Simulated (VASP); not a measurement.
BeCd2O:

```xyz
4
Lattice="4.3650 0.0000 0.0000 -2.1825 3.7802 0.0000 0.0000 0.0000 3.7547" Properties=species:S:1:pos:R:3 pbc="T T T"
Be    0.0000    0.0000    1.8774
Cd    0.0000    2.5201    1.8774
Cd    2.1825    1.2601    1.8774
O     0.0000    0.0000    0.0000
```

The cell was generated, and may not be a known phase.

```yaml
Program: VASP 6.6.1
Task: relaxation of cell and atoms
Functional: PBE
Potentials_or_basis: VASP PAW PBE potentials, release 64 (Be, Cd, O)
Cutoff: 600 eV
k_mesh: 5 × 5 × 5
Occupations: gaussian, width 0.2 eV
Spin: no spin polarisation
```

At the start: pressure 12.3 GPa; volume 15.49 Å³/atom.

Q: How do energy, volume and symmetry change on relaxing?

A: Over 12 steps the energy falls by 876.1 meV/atom and the volume is 19.53 Å³/atom (+26.1 %); space group P6/mmm (No. 191, to 0.1 Å) before and after.

The path:
| step | energy change (eV) | largest force (eV/Å) | pressure (GPa) | volume (Å³) |
| --- | --- | --- | --- | --- |
| 1 | 0.0000 | 0.0000 | 12.31 | 61.96 |
| 2 | -2.0127 | 0.0000 | -4.04 | 72.25 |
| 3 | -2.9185 | 0.0000 | -6.55 | 79.55 |
| 4 | -2.8803 | 0.0000 | 1.41 | 91.25 |
| 5 | -3.2821 | 0.0000 | -5.68 | 83.69 |
| 6 | -3.3968 | 0.0000 | -4.24 | 86.45 |
| 7 | -3.3845 | 0.0000 | -4.69 | 85.76 |
| 8 | -3.2213 | 0.0000 | 6.21 | 77.45 |
| 9 | -3.4712 | 0.0000 | -1.42 | 82.54 |
| 10 | -3.4713 | 0.0000 | -1.27 | 82.41 |
| 11 | -3.4954 | 0.0000 | -0.73 | 80.20 |
| 12 | -3.5043 | 0.0000 | -0.14 | 78.11 |

Final structure:
```yaml
crystal:
  lattice:
    - [5.58824, 0.00000, 0.00000]
    - [-2.79412, 4.83956, 0.00000]
    - [0.00000, 0.00000, 2.88807]
  atoms:
    - { symbol: Be, position: [0.00000, 0.00000, 0.50000] }
    - { symbol: Cd, position: [0.33333, 0.66667, 0.50000] }
    - { symbol: Cd, position: [0.66667, 0.33333, 0.50000] }
    - { symbol: O, position: [0.00000, 0.00000, 0.00000] }
```

Caveat: the volume moved by over 15 % at a fixed basis, so the end points are rough.

The PBE cell relaxation behind this (4 atoms in its input) needed 3.9 min of wall time on one MPI rank of Intel Xeon (Emerald Rapids). The command was `mpirun -np 1 vasp_std > vasp.out`. The host was shared, so the time is rough.
